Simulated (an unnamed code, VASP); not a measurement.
# AlN in VASP and in the unnamed code

```xyz
2
Lattice="0.0000 2.1710 2.1710 2.1710 0.0000 2.1710 2.1710 2.1710 0.0000" Properties=species:S:1:pos:R:3 pbc="T T T"
Al    0.0000    0.0000    0.0000
N     1.0855    1.0855    1.0855
```

Alike in both runs: task single point; functional LDA; k mesh 8 × 8 × 8; no spin polarisation.

|  | VASP | unnamed code |
| --- | --- | --- |
| version | VASP 6.6.1 | unnamed code |
| potentials or method | VASP PAW LDA potentials, release 64 (Al, N), cutoff 600 eV | scalar-relativistic, plane waves, PAW |
| occupations | gaussian, width 0.01 eV | fixed |
| valence electrons in the cell | 8 | 8 |

VASP gave:

```
gap on the k mesh at the Fermi level (eV) : 3.23
least direct gap on the mesh (eV)         : 4.39
pressure (GPa)                            : 0.6
```

Estimate the unnamed code's values.

gap on the k mesh at the Fermi level (eV): 3.25; least direct gap on the mesh (eV): 4.39; pressure (GPa): 0.0.

LDA's correlation is that of Perdew and Zunger in VASP and of Perdew and Wang (1992) in the unnamed code.

Time and hardware:

|  | VASP | unnamed code |
| --- | --- | --- |
| wall time | not given | 0.5 s |
| run on | 1 core | 4 threads |
| processor | AMD EPYC 7R13 | AMD EPYC 7R43 (Zen 3) |
| launch command | `mpirun -np 1 vasp_std > vasp.out` | `dft run input.yaml --threads 4 --pin off --max-ram 10240MiB --backend cpu --events-out ev --progress --plain --runs-dir out` |

Each time is that of a single run on a host shared with other jobs, which can slow it. A time includes anything else that the run computed. The unnamed code was a development build.
